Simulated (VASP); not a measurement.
Here is a VASP 6.6.1 calculation.

INCAR

```
SYSTEM = AlFe
  ALGO = Normal
  EDIFF = 1E-7
  EDIFFG = -0.01
  ENCUT = 690
  GGA = PS
  GGA_COMPAT = .FALSE.
  IBRION = 2
  ISIF = 3
  ISMEAR = -1
  LASPH = .TRUE.
  LCHARG = .FALSE.
  LDAU = .TRUE.
  LDAUJ = 0 0
  LDAUL = -1 2
  LDAUPRINT = 1
  LDAUTYPE = 2
  LDAUU = 0 6
  LMAXMIX = 4
  LREAL = .FALSE.
  LWAVE = .FALSE.
  NELM = 200
  NELMIN = 4
  NSW = 60
  PREC = Accurate
  SIGMA = 0.1
```

The input KPOINTS:

```
Automatic mesh
0
Gamma
  6 6 6
  0.5 0.5 0.5
```

The input POSCAR:

```
AlFe
1.0
    2.9338220000      0.0000000000      0.0000000000
    0.0000000000      2.9338220000      0.0000000000
    0.0000000000      0.0000000000      2.9338220000
Al Fe
1 1
Direct
    0.0000000000      0.0000000000      0.0000000000
    0.5000000000      0.5000000000      0.5000000000
```

Potentials or basis: VASP PAW PBE potentials, release 64 (Al, Fe_sv).

Command:

```bash
$ cat potpaw_PBE.64/Al/POTCAR potpaw_PBE.64/Fe_sv/POTCAR > POTCAR
$ mpirun -np 1 vasp_std > vasp.out
```

Task: Estimate the band gap on the k mesh.

Result: Zero (an odd number of electrons rules out a gap without spin polarisation).

Task: Estimate the relaxed cell.

Result: a = 2.861 Å, b = 2.861 Å, c = 2.861 Å, α = 90.00°, β = 90.00°, γ = 90.00°.

Task: Estimate the space group after relaxing (to 0.1 Å).

Result: Pm-3m (No. 221).

Task: Predict the relaxed volume.

Result: 11.71 Å³/atom.

The path:
| step | energy change (eV) | largest force (eV/Å) | pressure (GPa) | volume (Å³) |
| --- | --- | --- | --- | --- |
| 1 | 0.0000 | 0.0000 | -11.17 | 25.25 |
| 2 | -0.0305 | 0.0000 | 10.17 | 22.17 |
| 3 | -0.0681 | 0.0000 | -0.06 | 23.42 |

Caveat: the PAW data sets were made with another functional, which shifts forces and pressure a little; the run has no spin polarisation; U without spin polarisation on a metal has little footing; the U is typed as a test and isn't derived for this compound. Spin polarisation is off, so any magnetic state and its effect on volume and gap are missing.

The PBEsol+U cell relaxation behind this (2 atoms in its input) took 18 s of wall time on one MPI rank of AMD EPYC 7R13 (Zen 3). The host was shared with other jobs.
